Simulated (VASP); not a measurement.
A run of VASP 6.6.1 is set up as follows.

File INCAR:

```
PREC = Accurate
ENCUT = 500
EDIFF = 1E-8
ISMEAR = -1
SIGMA = 0.1
LREAL = False
LASPH = True
NELM = 120
ALGO = Normal
ISIF = 3
LWAVE = False
LCHARG = False
GGA = PS
IBRION = 6
NFREE = 2
POTIM = 0.015
NSW = 1
GGA_COMPAT = False
```

The input KPOINTS:

```
Automatic mesh
0
Gamma
  18 18 10
```

Contents of POSCAR:

```
Hf
1.0
    3.1581217154      0.0000000000      0.0000000000
   -1.5790608577      2.7350136338      0.0000000000
    0.0000000000      0.0000000000      5.0042329878
Hf
2
Direct
    0.3333333333      0.6666666667      0.2500000000
    0.6666666667      0.3333333333      0.7500000000
```

Potentials or basis: VASP PAW PBE potentials, release 64 (Hf_pv).

Launch:

```console
$ cat potpaw_PBE.64/Hf_pv/POTCAR > POTCAR
$ mpirun -np 1 vasp_std > vasp.out
```

(1) What does it give for the Voigt bulk modulus?

(2) What does it give for the highest phonon frequency at Γ?

Answers

(1) 114 GPa.

(2) 107 cm⁻¹.

Caveat: the PAW data sets were made with another functional, which shifts forces and pressure a little.

Run time: the PBEsol elastic-constant run behind this (2 atoms in its input) took 85 min (wall time) on one MPI rank of virtual AMD Turin. The host was shared with other jobs, which can slow a run.
